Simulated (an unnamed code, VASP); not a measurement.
# SnO: VASP beside the unnamed code

The input INCAR:

```
PREC = Accurate ; ENCUT = 520
EDIFF = 1E-6 ; ISMEAR = 0
SIGMA = 0.15 ; LREAL = F
LASPH = T ; NELM = 100
ALGO = Normal ; ISIF = 2
LWAVE = F ; LCHARG = F
GGA = PS ; NBANDS = 28
```

Contents of KPOINTS:

```
Automatic mesh
0
Gamma
  12 12 10
```

File POSCAR:

```
SnO
1.0
    3.7567665803      0.0090125208     -0.0290050494
    0.0090125208      3.7596391851     -0.0408752488
   -0.0368933243     -0.0519917683      4.8183426522
Sn O
2 2
Direct
    0.0079157650      0.4946711386      0.2234715928
    0.4938599730     -0.0011383523      0.7636228461
    0.0049355881      0.0040149763      0.0080621641
    0.4932886739      0.5024522375      0.0048433970
```

Input for the unnamed code:

```yaml
crystal:
  lattice:
    - [3.7567665803, 0.0090125208, -0.0290050494]
    - [0.0090125208, 3.7596391851, -0.0408752488]
    - [-0.0368933243, -0.0519917683, 4.8183426522]
  atoms:
    - { symbol: Sn, position: [0.007915765, 0.4946711386, 0.2234715928] }
    - { symbol: Sn, position: [0.493859973, -0.0011383523, 0.7636228461] }
    - { symbol: O, position: [0.0049355881, 0.0040149763, 0.0080621641] }
    - { symbol: O, position: [0.4932886739, 0.5024522375, 0.004843397] }
basis:
  ecutwfc: 420
kpoints:
  mp_grid: { grid: [12, 12, 10] }
hamiltonian:
  xc: pbesol
scf:
  occupations: { method: gaussian, width: 0.15 }
output:
  forces: true
  stress: true
  eigenvalues: true
```

Change from the starting cell: all atoms moved at random (sigma 0.03 Å a component), cell strained at random (sigma 0.01).

Alike in both runs: task single point; functional PBEsol; k mesh 12 × 12 × 10; occupations gaussian, width 0.15 eV; no spin polarisation.

|  | VASP | unnamed code |
| --- | --- | --- |
| version | VASP 6.6.1 | unnamed code |
| potentials or method | VASP PAW PBE potentials, release 64 (Sn_d, O) | scalar-relativistic, plane waves, PAW |
| plane-wave cutoff (eV) | 520 | 420 |
| valence electrons in the cell | 40 | 40 |

VASP gave:

```
pressure (GPa)                                                : 6.5
traceless stress, the component that is largest in VASP (GPa) : 1.92
rms of the force components (eV/Å)                            : 0.701
```

Task: Estimate the unnamed code's values.

Result: Pressure (GPa): 6.2; traceless stress, the component that is largest in VASP (GPa): 1.89; rms of the force components (eV/Å): 0.664.

VASP's potentials were made for PBE, not for PBEsol. Atom by atom the forces differ by 0.042 eV/Å (rms over components).

Cost of the runs:

- unnamed code: 45 s of wall time on 2 threads of an Intel Xeon Platinum 8488C (Sapphire Rapids), started by `dft run input.yaml --threads 2 --pin off --max-ram 5120MiB --backend cpu --events-out ev --progress --plain --runs-dir out`.

Each run was timed once on a host shared with other jobs, which can slow it. A run may also have computed things that aren't shown. The unnamed code was a development build.
